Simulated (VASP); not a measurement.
Here is a VASP 6.6.1 calculation.

File POSCAR:

```
CsSnI3
1.0
    6.2414907508      0.0780186344      0.0000000000
    0.0780186344      6.2414907508      0.0000000000
    0.0000000000      0.0000000000      6.2414907508
Cs Sn I
1 1 3
Direct
    0.0000000000      0.0000000000      0.0000000000
    0.5000000000      0.5000000000      0.5000000000
    0.5000000000      0.5000000000      0.0000000000
    0.5000000000      0.0000000000      0.5000000000
    0.0000000000      0.5000000000      0.5000000000
```

File INCAR.step1:

```
PREC = Accurate ; ENCUT = 520
EDIFF = 1E-5 ; ISMEAR = 0
SIGMA = 0.01 ; LREAL = False
LASPH = True ; NELM = 100
ALGO = Normal ; ISIF = 2
LWAVE = True ; LCHARG = False
GGA = PE ; NBANDS = 30
```

Contents of INCAR.step2:

```
PREC = Accurate ; ENCUT = 520
EDIFF = 1E-6 ; ISMEAR = 0
SIGMA = 0.01 ; LREAL = False
LASPH = True ; NELM = 100
ALGO = Normal ; ISIF = 2
LWAVE = False ; LCHARG = False
GGA = PE ; LHFCALC = True
HFSCREEN = 0.2079 ; PRECFOCK = Fast
ISTART = 1 ; NBANDS = 30
```

KPOINTS

```
regular mesh
0
Gamma
  2 2 2
```

Potentials or basis: VASP PAW PBE potentials, release 64 (Cs_sv, Sn_d, I).

The run is started by

```bash
$ cat potpaw_PBE.64/Cs_sv/POTCAR potpaw_PBE.64/Sn_d/POTCAR potpaw_PBE.64/I/POTCAR > POTCAR
$ cp INCAR.step1 INCAR
$ mpirun -np 1 vasp_std > vasp.out
$ cp INCAR.step2 INCAR
$ mpirun -np 1 vasp_std > vasp.out
```

Question: Predict the pressure.

Answer: 1.4 GPa.

Question: Estimate the band gap on the k mesh.

Answer: 0.83 eV.

Stress tensor (GPa, compression positive):
```
 1.36 -0.09  0.00
-0.09  1.36  0.00
 0.00  0.00  1.36
```

Caveat: the k points lie up to 0.50 Å⁻¹ apart; the cell differs from its parent crystal (shear xy strain +2.5%); the PAW data sets were made with another functional, which shifts forces and pressure a little; spin-orbit coupling is left out, which moves the levels of the heavy elements. A k mesh can miss the band edges.

Timing: the HSE06 single point behind this (5 atoms in its input) needed 14 min of wall time on one MPI rank of Intel Xeon 8481C. The host was shared with other jobs, which can slow a run.
